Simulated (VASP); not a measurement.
Ho2O:

```
Ho O
1.0
     3.37599    0.00000    0.00000
     0.00000    4.25804    0.00000
     0.00000    0.00000    4.99996
Ho O
2 1
Direct
  0.50000 0.50000 0.00000
  0.00000 0.50000 0.50000
  0.00000 0.00000 0.00000
```

The cell was generated, and may not be a known phase.

* Program: VASP 6.6.1
* Task: relaxation of cell and atoms
* Functional: PBE
* Potentials or basis: VASP PAW PBE potentials, release 64 (Ho_3, O), 4f in core
* Cutoff: 600 eV
* k mesh: 6 × 5 × 4
* Occupations: gaussian, width 0.2 eV
* Spin: no spin polarisation

At the start: pressure -4.0 GPa; volume 23.96 Å³/atom.

Where does the relaxation end?

Over 10 steps the energy falls by 997.9 meV/atom and the volume is 22.78 Å³/atom (-4.9 %); space group Pmmm (No. 47, to 0.1 Å) before and after.

Step by step:
```tsv
step	energy change (eV)	largest force (eV/Å)	pressure (GPa)	volume (Å³)
1	0.0000	0.0000	-3.99	71.87
2	-2.4177	0.0000	-2.16	64.29
3	-2.7177	0.0000	2.15	61.27
4	-2.7179	0.0000	3.96	60.38
5	-2.7226	0.0000	3.34	60.66
6	-2.8947	0.0000	1.07	64.33
7	-2.9790	0.0000	-2.11	70.55
8	-2.9839	0.0000	-1.49	69.21
9	-2.9752	0.0000	2.24	67.19
10	-2.9936	0.0000	-0.01	68.35
```

Final structure:
```cif
data_structure
_symmetry_space_group_name_H-M 'P 1'
_symmetry_Int_Tables_number 1
_cell_length_a 3.2649
_cell_length_b 3.2207
_cell_length_c 6.5000
_cell_angle_alpha 90.000
_cell_angle_beta 90.000
_cell_angle_gamma 90.000
_cell_volume 68.35
loop_
_atom_site_label
_atom_site_type_symbol
_atom_site_fract_x
_atom_site_fract_y
_atom_site_fract_z
_atom_site_occupancy
Ho1 Ho 0.50000 0.50000 0.00000 1
Ho2 Ho 0.00000 0.50000 0.50000 1
O1 O 0.00000 0.00000 0.00000 1
```

Caveat: a cell axis changed by over 15 % at a fixed basis, so the end point is rough; the run has no spin polarisation.

Time and hardware: the PBE cell relaxation behind this (3 atoms in its input) took 3.5 min (wall time) on one MPI rank of Intel Xeon 6975P-C (Granite Rapids). Launch command: `mpirun -np 1 vasp_std > vasp.out`. The host was shared with other jobs.
